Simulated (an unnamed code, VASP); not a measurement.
**Zr2Si4GePd: VASP beside the unnamed code**

```
CELL_PARAMETERS angstrom
4.88665 0.00000 0.00000
0.00000 4.88665 0.00000
0.00000 0.00000 5.61480
ATOMIC_POSITIONS crystal
Zr 0.50000 0.50000 0.50000
Zr 0.00000 0.00000 0.50000
Si 0.00000 0.50000 0.21881
Si 0.50000 0.00000 0.21881
Si 0.00000 0.50000 0.78119
Si 0.50000 0.00000 0.78119
Ge 0.50000 0.50000 0.00000
Pd 0.00000 0.00000 0.00000
```

Alike in both runs: functional PBE; k mesh 6 × 6 × 6; occupations gaussian, width 0.1 eV; no spin polarisation.

The unnamed code relaxed the structure, and its values are those at the end. VASP's run is a single point on that final structure, the one shown.

```csv
,VASP,unnamed code
version,VASP 6.6.1,unnamed code
potentials or method,"VASP PAW PBE potentials, release 64 (Zr_sv, Si, Ge_d, Pd)","scalar-relativistic, plane waves, PAW"
plane-wave cutoff (eV),500,420
valence electrons in the cell,64,72
```

The unnamed code gave:

| Quantity | Value |
| --- | --- |
| gap on the k mesh at the Fermi level (eV) | none |
| pressure (GPa) | 0.0 |
| rms of the force components (eV/Å) | 0.000 |

**Question.** Which values does VASP return?

**Answer.** gap on the k mesh at the Fermi level (eV): none; pressure (GPa): 0.0; rms of the force components (eV/Å): 0.004.

A gap of «none» marks a metal or a gap that the smearing closes. The functional is the same, so the differences come from potentials, cutoffs and numerics. VASP's potentials hold 64 valence electrons a cell and the unnamed code's 72, so a difference there can come from the potentials and not from the codes.

Time and hardware:

|  | VASP | unnamed code |
| --- | --- | --- |
| wall time | not given | 49 s |
| run on | 1 core | 1 thread |
| processor | Intel Xeon 6975P-C (Granite Rapids) | Intel Xeon Platinum 8488C (Sapphire Rapids) |
| launch command | `mpirun -np 1 vasp_std > vasp.out` | `dft run input.yaml --threads 1 --pin off --max-ram 2560MiB --backend cpu --events-out ev --progress --plain --runs-dir out` |

Each time is that of a single run on a host shared with other jobs, which can slow it. The unnamed code's time covers its whole relaxation, of 4 steps. The unnamed code was a development build.
